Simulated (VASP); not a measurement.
# Y (Fd-3m) in VASP: further runs

The runs below take Y through single point, with PBE.

Everything below comes from runs of VASP 6.6.1. Logs are shortened: lines on timing, memory, paths and dates and some standing lists are left out, and cuts for length are marked.

### Step 1. The cell of the first run

Symmetry: Fd-3m, No. 227, cubic system. The conventional cell has a = 6.900 Å, b = 6.900 Å, c = 6.900 Å, α = 90.00°, β = 90.00°, γ = 90.00°. Y (site symmetry -43m) has 4 Y at 2.99 Å within 3.9 Å.

This isn't the form of Y at room conditions, which is hcp.

### Step 2. Single point, PBE (41.07 Å³/atom)

File INCAR:

```
SYSTEM = Y
ALGO = Normal
EDIFF = 1E-6
ENCUT = 520
GGA = PE
ISIF = 2
ISMEAR = -1
LASPH = .TRUE.
LCHARG = .FALSE.
LREAL = .FALSE.
LWAVE = .FALSE.
NBANDS = 18
NELM = 80
PREC = Accurate
SIGMA = 0.1
```

File KPOINTS:

```
k-points
0
G
  11 11 11
  0 0 0
```

File POSCAR:

```
Y
1.0
    0.0000000000      3.4500413016      3.4500413016
    3.4500413016      0.0000000000      3.4500413016
    3.4500413016      3.4500413016      0.0000000000
Y
2
Direct
   -0.1250000000     -0.1250000000     -0.1250000000
    0.1250000000      0.1250000000      0.1250000000
```

Potentials or basis: VASP PAW PBE potentials, release 64 (Y_sv).

The run is started by

```
$ cat potpaw_PBE.64/Y_sv/POTCAR > POTCAR
$ mpirun -np 1 vasp_std > vasp.out
```

OUTCAR:

```text
SYSTEM = Y
   EDIFF = 1E-6
   ENCUT = 520
   GGA = PE
   ISIF = 2
   ISMEAR = -1
   LASPH = .TRUE.
   LREAL = .FALSE.
   NELM = 80
   PREC = Accurate

 ion  position               nearest neighbor table
   1  0.875  0.875  0.875-   2 2.99   2 2.99   2 2.99   2 2.99
   2  0.125  0.125  0.125-   1 2.99   1 2.99   1 2.99   1 2.99

  LATTYP: Found a face centered cubic cell.
 ALAT       =     6.9000826032

  Lattice vectors:

 A1 = (   0.0000000000,   3.4500413016,   3.4500413016)
 A2 = (   3.4500413016,   0.0000000000,   3.4500413016)
 A3 = (   3.4500413016,   3.4500413016,   0.0000000000)

Analysis of symmetry for initial positions (statically):
=====================================================================
 Subroutine PRICEL returns:
 Original cell was already a primitive cell.

 Routine SETGRP: Setting up the symmetry group for a
 face centered cubic supercell.

 Subroutine GETGRP returns: Found 48 space group operations
 (whereof 12 operations were pure point group operations)
 out of a pool of 48 trial point group operations.

The static configuration has the point symmetry D_3d.
 The point group associated with its full space group is O_h .

Analysis of symmetry for dynamics (positions and initial velocities):
=====================================================================
 Subroutine PRICEL returns:
 Original cell was already a primitive cell.

 Routine SETGRP: Setting up the symmetry group for a
 face centered cubic supercell.

 Subroutine GETGRP returns: Found 48 space group operations
 (whereof 12 operations were pure point group operations)
 out of a pool of 48 trial point group operations.

The dynamic configuration has the point symmetry D_3d.
 The point group associated with its full space group is O_h .

 Subroutine INISYM returns: Found 48 space group operations
 (whereof 12 operations are pure point group operations),
 and found     1 'primitive' translations

----------------------------------------------------------------------------------------

                                     Primitive cell

  volume of cell :      82.1302

  direct lattice vectors                    reciprocal lattice vectors
     0.000000000  3.450041302  3.450041302    -0.144925801  0.144925801  0.144925801
     3.450041302  0.000000000  3.450041302     0.144925801 -0.144925801  0.144925801
     3.450041302  3.450041302  0.000000000     0.144925801  0.144925801 -0.144925801

  length of vectors
     4.879095199  4.879095199  4.879095199     0.251018851  0.251018851  0.251018851

  position of ions in fractional coordinates (direct lattice)
     0.875000000  0.875000000  0.875000000
     0.125000000  0.125000000  0.125000000

  ion indices of the primitive-cell ions
   primitive index   ion index
                 1           1
                 2           2

----------------------------------------------------------------------------------------

 KPOINTS: k-points

Automatic generation of k-mesh.
 Grid dimensions read from file:
 generate k-points for:   11   11   11

 Generating k-lattice:

  Cartesian coordinates                     Fractional coordinates (reciprocal lattice)
    -0.013175073  0.013175073  0.013175073     0.090909091  0.000000000  0.000000000
     0.013175073 -0.013175073  0.013175073     0.000000000  0.090909091  0.000000000
     0.013175073  0.013175073 -0.013175073     0.000000000  0.000000000  0.090909091

  Length of vectors
     0.022819896  0.022819896  0.022819896

  Shift w.r.t. Gamma in fractional coordinates (k-lattice)
     0.000000000  0.000000000  0.000000000

 Subroutine IBZKPT returns following result:
 ===========================================

 Found     56 irreducible k-points:

 Following reciprocal coordinates:
            Coordinates               Weight
  0.000000  0.000000  0.000000      1.000000
  0.090909  0.000000  0.000000      8.000000
  0.181818  0.000000  0.000000      8.000000
  0.272727  0.000000  0.000000      8.000000
  0.363636  0.000000  0.000000      8.000000
  0.454545  0.000000  0.000000      8.000000
[... 16 lines left out ...]
 -0.272727  0.181818  0.000000     24.000000
 -0.181818  0.181818  0.000000     12.000000
 [... further k-points ...]
   k-points           NKPTS =     56   k-points in BZ     NKDIM =     56   number of bands    NBANDS=     18
   number of dos      NEDOS =    301   number of ions     NIONS =      2
   total plane-waves  NPLWV =  46656
   dimension x,y,z NGX =    36 NGY =   36 NGZ =   36
   dimension x,y,z NGXF=    72 NGYF=   72 NGZF=   72
   ions per type =               2
   NGX,Y,Z   is equivalent  to a cutoff of  12.27, 12.27, 12.27 a.u.
   NGXF,Y,Z  is equivalent  to a cutoff of  24.53, 24.53, 24.53 a.u.
 SYSTEM =  Y
   PREC   = accura    normal or accurate (medium, high low for compatibility)
   ISTART =      0    job   : 0-new  1-cont  2-samecut
   ICHARG =      2    charge: 1-file 2-atom 10-const
   ISPIN  =      1    spin polarized calculation?
   LNONCOLLINEAR =      F non collinear calculations
   LSORBIT =      F    spin-orbit coupling
   LASPH  =      T    aspherical Exc in radial PAW
   ENCUT  =  520.0 eV  38.22 Ry    6.18 a.u.   9.07  9.07  9.07*2*pi/ulx,y,z
   NELM   =     80;   NELMIN=  2; NELMDL= -5     # of ELM steps
   EDIFF  = 0.1E-05   stopping-criterion for ELM
   LREAL  =      F    real-space projection
   EDIFFG = 0.1E-04   stopping-criterion for IOM
   NSW    =      0    number of steps for IOM
   IBRION =     -1    ionic relax: 0-MD 1-quasi-New 2-CG
   NFREE  =      0    steps in history (QN), initial steepest desc. (CG)
   ISIF   =      2    stress and relaxation
   ISYM   =      2    0-nonsym 1-usesym 2-fastsym
   POTIM  = 0.5000    time-step for ionic-motion
   TEBEG  =    0.0;   TEEND  =   0.0 temperature during run
   PSTRESS=    0.0 pullay stress
   NELECT =      22.0000    total number of electrons
   NUPDOWN=      -1.0000    fix difference up-down
   EMIN   =  10.00;   EMAX   =-10.00  energy-range for DOS
   EFERMI =   0.00;   METHOD = LEGACY
   ISMEAR =    -1;   SIGMA  =   0.10  broadening in eV -4-tet -1-fermi 0-gaus
   EFERMI_NEDOS =   21; number of points for ismear=-14 and -15
   IALGO  =     38    algorithm
   IMIX   =      4    mixing-type and parameters
     AMIX     =   0.40;   BMIX     =  1.00
     AMIX_MAG =   1.60;   BMIX_MAG =  1.00
  volume/ion in A,a.u.               =      41.07       277.12
  Fermi-wavevector in a.u.,A,eV,Ry     =   1.055313  1.994253 15.152622  1.113686
  Thomas-Fermi vector in A             =   2.190507
   LORBIT       =      0    0 simple, 1 ext, 2 COOP (PROOUT), +10 PAW based schemes
   GGA     = PE    functional components
   LHFCALC =     F    Hartree Fock is set to
   AEXX    =    0.0000 exact exchange contribution
   IVDW    =     0    specifies the selected vdW correction
   LEPSILON=     F    determine dielectric tensor
   LRPA    =     F    only Hartree local field effects (RPA)
 non-spin polarized calculation
  energy-cutoff  :      520.00
  volume of cell :       82.13
 maximum number of plane-waves:      2229
   NGX = 19   NGY = 19   NGZ = 19

 number of electron      22.0000001 magnetization

 Free energy of the ion-electron system (eV)
  ---------------------------------------------------
  ext. energy  EPLUGINS =         0.00000000
  ---------------------------------------------------
  free energy    TOTEN  =        -8.95862003 eV

  energy without entropy =       -8.82806589  energy(sigma->0) =       -8.89334296

 E-fermi :   1.5905     XC(G=0):  -8.3943

 val. band max:        1.5894805290   @ k =   0.3636   0.2727   0.0000
 cond. band min:       1.5951769309   @ k =  -0.4545   0.1818   0.0000
 fundamental gap:      0.0056964019
 Fermi energy:         1.5905141828

 k-point     1 :       0.0000    0.0000    0.0000
  band No.  band energies     occupation
      1     -41.6515      2.00000
      2     -41.3092      2.00000
      3     -21.8776      2.00000
      4     -21.8776      2.00000
      5     -21.8776      2.00000
      6     -21.1820      2.00000
[... 10 lines left out ...]
     17       3.7216      0.00000
     18       6.8841      0.00000

 k-point     2 :       0.0909    0.0000    0.0000
  band No.  band energies     occupation
      1     -41.6464      2.00000
      2     -41.3145      2.00000
      3     -21.8847      2.00000
      4     -21.8847      2.00000
      5     -21.8774      2.00000
      6     -21.1832      2.00000
[... 10 lines left out ...]
     17       3.7046      0.00000
     18       6.8555      0.00000

 k-point     3 :       0.1818    0.0000    0.0000
  band No.  band energies     occupation
      1     -41.6320      2.00000
      2     -41.3295      2.00000
      3     -21.9031      2.00000
      4     -21.9031      2.00000
      5     -21.8770      2.00000
      6     -21.1860      2.00000
[... 10 lines left out ...]
     17       3.7126      0.00000
     18       6.7625      0.00000

 k-point     4 :       0.2727    0.0000    0.0000
  band No.  band energies     occupation
      1     -41.6105      2.00000
      2     -41.3517      2.00000
      3     -21.9258      2.00000
      4     -21.9258      2.00000
      5     -21.8772      2.00000
      6     -21.1889      2.00000
[... 375 lines left out ...]
      4     -21.9681      2.00000
      5     -21.7756      2.00000
      6     -21.2914      2.00000
[... 10 lines left out ...]
     17       4.5356      0.00000
     18       5.2362      0.00000

 k-point    23 :      -0.2727    0.1818    0.0000
  band No.  band energies     occupation
      1     -41.5788      2.00000
      2     -41.3842      2.00000
      3     -22.0082      2.00000
      4     -21.9473      2.00000
      5     -21.7995      2.00000
      6     -21.2666      2.00000
[... 10 lines left out ...]
     17       4.2571      0.00000
     18       5.4375      0.00000

 k-point    24 :      -0.1818    0.1818    0.0000
  band No.  band energies     occupation
      1     -41.6023      2.00000
      2     -41.3601      2.00000
      3     -21.9774      2.00000
      4     -21.9247      2.00000
      5     -21.8292      2.00000
      6     -21.2359      2.00000
[... 10 lines left out ...]
     17       3.9111      0.00000
     18       5.9243      0.00000

 [... further k-points ...]

------------------------ aborting loop because EDIFF is reached ----------------------------------------

  FORCE on cell =-STRESS in cart. coord.  units (eV):
  Direction    XX          YY          ZZ          XY          YZ          ZX
  --------------------------------------------------------------------------------------
  -------------------------------------------------------------------------------------
  Total        0.4852846      0.4852846      0.4852846      0.0000000      0.0000000      0.0000000
  in kB        9.4668220      9.4668220      9.4668220      0.0000000      0.0000000      0.0000000
  external PRESSURE =       9.4668220 kB  Pullay stress =       0.0000000 kB

 VOLUME and BASIS-vectors are now :
 -----------------------------------------------------------------------------
  energy-cutoff  :      520.00
  volume of cell :       82.13
      direct lattice vectors                 reciprocal lattice vectors
     0.000000000  3.450041302  3.450041302    -0.144925801  0.144925801  0.144925801
     3.450041302  0.000000000  3.450041302     0.144925801 -0.144925801  0.144925801
     3.450041302  3.450041302  0.000000000     0.144925801  0.144925801 -0.144925801

 POSITION                                       TOTAL-FORCE (eV/Angst)
 -----------------------------------------------------------------------------------
      6.03757      6.03757      6.03757         0.000000      0.000000      0.000000
      0.86251      0.86251      0.86251        -0.000000     -0.000000     -0.000000
 -----------------------------------------------------------------------------------
    total drift:                                0.000000      0.000000      0.000000

  FREE ENERGIE OF THE ION-ELECTRON SYSTEM (eV)
  ---------------------------------------------------
  free  energy   TOTEN  =        -8.9586200341 eV

  energy  without entropy=       -8.8280658920  energy(sigma->0) =       -8.89334296
```

It took 75 s on 1 thread of Intel Xeon 8481C, shared host; peak memory 0.26 GiB.

What came out:

```
Free energy            : -8.9586 eV
Pressure               : 0.9 GPa
Band gap on the k mesh : zero (bands 11 and 12 overlap by 0.67 eV)
```

Levels at points of the mesh, in eV from the Fermi level:
```tsv
k point	band 8	band 9	band 10	band 11	band 12	band 13	band 14	band 15
(0.00, 0.00, 0.00)	-22.77	-3.69	-0.08	-0.08	0.52	0.52	0.52	2.13
```

(Part 1 of 2 ends here.)

The gap in the log of VASP goes by the Fermi energy; the results here count the filled bands.